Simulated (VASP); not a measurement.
# AlCo (rocksalt type) (Fm-3m) in VASP: further runs

The runs below take AlCo (rocksalt type) through single point, relaxation of cell and atoms, with LDA.

Program: VASP 6.6.1. These are calculated values, not measurements. Logs are shortened: lines on timing, memory, paths and dates and some standing lists are left out, and cuts for length are marked.

### Step 1. The cell of the first run

It takes space group Fm-3m (No. 225, cubic). The conventional cell has a = 4.585 Å, b = 4.585 Å, c = 4.585 Å, α = 90.00°, β = 90.00°, γ = 90.00°. Within 3.0 Å of Co (site symmetry m-3m) lie 6 Al at 2.29 Å. Al (site symmetry m-3m) has 6 Co at 2.29 Å within 3.0 Å.

### Step 2. Single point, LDA (12.05 Å³/atom)

Input file INCAR:

```
PREC = Accurate
ENCUT = 520
EDIFF = 1E-7
ISMEAR = -1
SIGMA = 0.08
LREAL = False
LASPH = True
NELM = 80
ALGO = Normal
ISIF = 2
LWAVE = False
LCHARG = False
NBANDS = 13
```

Input file KPOINTS:

```
regular mesh
0
Gamma
  15 15 15
```

Input file POSCAR:

```
AlCo
1.0
    0.0000000000      2.2925497383      2.2925497383
    2.2925497383      0.0000000000      2.2925497383
    2.2925497383      2.2925497383      0.0000000000
Co Al
1 1
Direct
    0.0000000000      0.0000000000      0.0000000000
    0.5000000000      0.5000000000      0.5000000000
```

Potentials or basis: VASP PAW LDA potentials, release 64 (Co, Al).

On the command line:

```sh
$ cat potpaw_LDA.64/Co/POTCAR potpaw_LDA.64/Al/POTCAR > POTCAR
$ mpirun -np 1 vasp_std > vasp.out
```

OUTCAR:

```text
PREC = Accurate
   ENCUT = 520
   EDIFF = 1E-7
   ISMEAR = -1
   LREAL = False
   LASPH = True
   NELM = 80
   ISIF = 2

 ion  position               nearest neighbor table
   1  0.000  0.000  0.000-   2 2.29   2 2.29   2 2.29   2 2.29   2 2.29   2 2.29
   2  0.500  0.500  0.500-   1 2.29   1 2.29   1 2.29   1 2.29   1 2.29   1 2.29

  LATTYP: Found a face centered cubic cell.
 ALAT       =     4.5850994766

  Lattice vectors:

 A1 = (   0.0000000000,   2.2925497383,   2.2925497383)
 A2 = (   2.2925497383,   0.0000000000,   2.2925497383)
 A3 = (   2.2925497383,   2.2925497383,   0.0000000000)

Analysis of symmetry for initial positions (statically):
=====================================================================
 Subroutine PRICEL returns:
 Original cell was already a primitive cell.

 Routine SETGRP: Setting up the symmetry group for a
 face centered cubic supercell.

 Subroutine GETGRP returns: Found 48 space group operations
 (whereof 48 operations were pure point group operations)
 out of a pool of 48 trial point group operations.

The static configuration has the point symmetry O_h .

Analysis of symmetry for dynamics (positions and initial velocities):
=====================================================================
 Subroutine PRICEL returns:
 Original cell was already a primitive cell.

 Routine SETGRP: Setting up the symmetry group for a
 face centered cubic supercell.

 Subroutine GETGRP returns: Found 48 space group operations
 (whereof 48 operations were pure point group operations)
 out of a pool of 48 trial point group operations.

The dynamic configuration has the point symmetry O_h .

 Subroutine INISYM returns: Found 48 space group operations
 (whereof 48 operations are pure point group operations),
 and found     1 'primitive' translations

----------------------------------------------------------------------------------------

                                     Primitive cell

  volume of cell :      24.0983

  direct lattice vectors                    reciprocal lattice vectors
     0.000000000  2.292549738  2.292549738    -0.218097776  0.218097776  0.218097776
     2.292549738  0.000000000  2.292549738     0.218097776 -0.218097776  0.218097776
     2.292549738  2.292549738  0.000000000     0.218097776  0.218097776 -0.218097776

  length of vectors
     3.242154932  3.242154932  3.242154932     0.377756430  0.377756430  0.377756430

  position of ions in fractional coordinates (direct lattice)
     0.000000000  0.000000000  0.000000000
     0.500000000  0.500000000  0.500000000

  ion indices of the primitive-cell ions
   primitive index   ion index
                 1           1
[... 85 lines left out ...]
   NUPDOWN=      -1.0000    fix difference up-down
   EMIN   =  10.00;   EMAX   =-10.00  energy-range for DOS
   EFERMI =   0.00;   METHOD = LEGACY
   ISMEAR =    -1;   SIGMA  =   0.08  broadening in eV -4-tet -1-fermi 0-gaus
   EFERMI_NEDOS =   21; number of points for ismear=-14 and -15
   IALGO  =     38    algorithm
   IMIX   =      4    mixing-type and parameters
     AMIX     =   0.40;   BMIX     =  1.00
     AMIX_MAG =   1.60;   BMIX_MAG =  1.00
  volume/ion in A,a.u.               =      12.05        81.31
  Fermi-wavevector in a.u.,A,eV,Ry     =   1.297597  2.452103 22.908916  1.683758
  Thomas-Fermi vector in A             =   2.428979
   LORBIT       =      0    0 simple, 1 ext, 2 COOP (PROOUT), +10 PAW based schemes
   GGA     = CA    functional components
   LHFCALC =     F    Hartree Fock is set to
   AEXX    =    0.0000 exact exchange contribution
   IVDW    =     0    specifies the selected vdW correction
   LEPSILON=     F    determine dielectric tensor
   LRPA    =     F    only Hartree local field effects (RPA)
 non-spin polarized calculation
  energy-cutoff  :      520.00
  volume of cell :       24.10
 maximum number of plane-waves:       663
   NGX = 13   NGY = 13   NGZ = 13

 number of electron      11.9999996 magnetization

 Free energy of the ion-electron system (eV)
  ---------------------------------------------------
  ext. energy  EPLUGINS =         0.00000000
  ---------------------------------------------------
  free energy    TOTEN  =       -11.92806402 eV

  energy without entropy =      -11.90151578  energy(sigma->0) =      -11.91478990

 E-fermi :   9.6744     XC(G=0): -12.2249

 val. band max:        9.6738436320   @ k =  -0.3333   0.4667   0.2000
 cond. band min:       9.7007946539   @ k =  -0.4000   0.2667   0.0667
 fundamental gap:      0.0269510220
 Fermi energy:         9.6744174912

 k-point     1 :       0.0000    0.0000    0.0000
  band No.  band energies     occupation
      1      -0.8844      2.00000
      2       7.8897      2.00000
      3       7.8897      2.00000
      4       7.8897      2.00000
      5       8.0883      2.00000
      6       8.0883      2.00000
      7      17.8131      0.00000
      8      17.8131      0.00000
      9      17.8131      0.00000
     10      21.6682      0.00000
     11      21.6682      0.00000
     12      21.6682      0.00000
     13      21.9171      0.00000
[... 354 lines left out ...]
  band No.  band energies     occupation
      1      -0.0153      2.00000
      2       7.5209      2.00000
      3       7.6698      2.00000
      4       8.0034      2.00000
      5       8.1150      2.00000
      6       8.2724      2.00000
      7      15.2011      0.00000
      8      15.9345      0.00000
      9      17.8837      0.00000
     10      19.4011      0.00000
     11      19.9641      0.00000
     12      23.3460      0.00000
     13      23.5483      0.00000

 [... further k-points ...]

------------------------ aborting loop because EDIFF is reached ----------------------------------------

  FORCE on cell =-STRESS in cart. coord.  units (eV):
  Direction    XX          YY          ZZ          XY          YZ          ZX
  --------------------------------------------------------------------------------------
  -------------------------------------------------------------------------------------
  Total        1.5458124      1.5458124      1.5458124     -0.0000000     -0.0000000      0.0000000
  in kB      102.7734814    102.7734814    102.7734814     -0.0000000     -0.0000000      0.0000000
  external PRESSURE =     102.7734814 kB  Pullay stress =       0.0000000 kB

 VOLUME and BASIS-vectors are now :
 -----------------------------------------------------------------------------
  energy-cutoff  :      520.00
  volume of cell :       24.10
      direct lattice vectors                 reciprocal lattice vectors
     0.000000000  2.292549738  2.292549738    -0.218097776  0.218097776  0.218097776
     2.292549738  0.000000000  2.292549738     0.218097776 -0.218097776  0.218097776
     2.292549738  2.292549738  0.000000000     0.218097776  0.218097776 -0.218097776

 POSITION                                       TOTAL-FORCE (eV/Angst)
 -----------------------------------------------------------------------------------
      0.00000      0.00000      0.00000        -0.000000      0.000000     -0.000000
      2.29255      2.29255      2.29255         0.000000      0.000000      0.000000
 -----------------------------------------------------------------------------------
    total drift:                                0.000000     -0.000000     -0.000000

  FREE ENERGIE OF THE ION-ELECTRON SYSTEM (eV)
  ---------------------------------------------------
  free  energy   TOTEN  =       -11.9280640152 eV

  energy  without entropy=      -11.9015157792  energy(sigma->0) =      -11.91478990
```

It took 30 s on 1 thread of Intel Xeon 8259CL, shared host; peak memory 0.16 GiB.

What came out:

```
Free energy            : -11.9281 eV
Pressure               : 10.3 GPa
Band gap on the k mesh : zero (bands 6 and 7 overlap by 0.09 eV)
```

Caveat: the cell stands under pressure; the run has no spin polarisation. Spin polarisation is off, so any magnetic state and its effect on volume and gap are missing.

### Step 3. Single point, LDA

This run uses another cell than the first one, of 12.82 Å³/atom.

Input file INCAR:

```
  PREC = Accurate
  ENCUT = 520
  EDIFF = 1E-6
  ISMEAR = -1
  SIGMA = 0.08
  LREAL = False
  LASPH = True
  NELM = 100
  ALGO = Normal
  ISIF = 2
  LWAVE = False
  LCHARG = False
  GGA = CA
  NBANDS = 13
```

Input file KPOINTS:

```
Automatic mesh
0
Gamma
  15 15 15
```

Input file POSCAR:

```
AlCo
1.0
    0.0000000000      2.3403248759      2.3403248759
    2.3403248759      0.0000000000      2.3403248759
    2.3403248759      2.3403248759      0.0000000000
Co Al
1 1
Direct
    0.0000000000      0.0000000000      0.0000000000
    0.5000000000      0.5000000000      0.5000000000
```

Potentials or basis: VASP PAW LDA potentials, release 64 (Co, Al).

On the command line:

```sh
$ cat potpaw_LDA.64/Co/POTCAR potpaw_LDA.64/Al/POTCAR > POTCAR
$ mpirun -np 1 vasp_std > vasp.out
```

Wall time 60 s (1 thread of Intel Xeon 8259CL, shared host); peak memory 0.17 GiB.

It converged, with:

```
Free energy            : -11.9764 eV
Pressure               : 0.3 GPa
Band gap on the k mesh : zero (bands 6 and 7 overlap by 0.10 eV)
```

Levels at points of the mesh, in eV from the Fermi level:
```tsv
k point	band 4	band 5	band 6	band 7	band 8	band 9
(0.00, 0.00, 0.00)	-1.59	-1.43	-1.43	7.69	7.69	7.69
```

Caveat: the run has no spin polarisation. Spin polarisation is off, so any magnetic state and its effect on volume and gap are missing.

### Step 4. Single point, LDA (12.82 Å³/atom)

This run uses another cell than the first one, of 12.82 Å³/atom.

Input file INCAR:

```
PREC     = Accurate       # precision mode
ENCUT    = 520            # plane-wave cutoff, eV
EDIFF    = 1E-6           # SCF threshold, eV
ISMEAR   = -1             # smearing method
SIGMA    = 0.08           # smearing width, eV
LREAL    = False          # projectors in reciprocal space
LASPH    = True           # aspherical terms in the spheres
NELM     = 80             # most SCF steps
ALGO     = Normal         # electronic algorithm
ISIF     = 2              # what is computed and relaxed
LWAVE    = False          # write WAVECAR
LCHARG   = False          # write CHGCAR
NBANDS   = 13             # bands
```

Input file KPOINTS:

```
regular mesh
0
Gamma
  15 15 15
```

POSCAR is that of step 3.

On the command line:

```sh
$ cat potpaw_LDA.64/Co/POTCAR potpaw_LDA.64/Al/POTCAR > POTCAR
$ mpirun -np 1 vasp_std > vasp.out
```

Run time: 68 s. Hardware: 1 thread of Intel Xeon 8259CL, shared host; peak memory 0.17 GiB.

It converged, with:

```yaml
Free_energy: -11.9764 eV
Pressure: 0.3 GPa
Band_gap_on_the_k_mesh: zero (bands 6 and 7 overlap by 0.10 eV)
```

Levels at points of the mesh, in eV from the Fermi level:
| k point | band 3 | band 4 | band 5 | band 6 | band 7 | band 8 | band 9 | band 10 |
| --- | --- | --- | --- | --- | --- | --- | --- | --- |
| (0.00, 0.00, 0.00) | -1.59 | -1.59 | -1.43 | -1.43 | 7.69 | 7.69 | 7.69 | 11.65 |

Caveat: the run has no spin polarisation. Spin polarisation is off, so any magnetic state and its effect on volume and gap are missing.

(Part 1 of 2 ends here.)
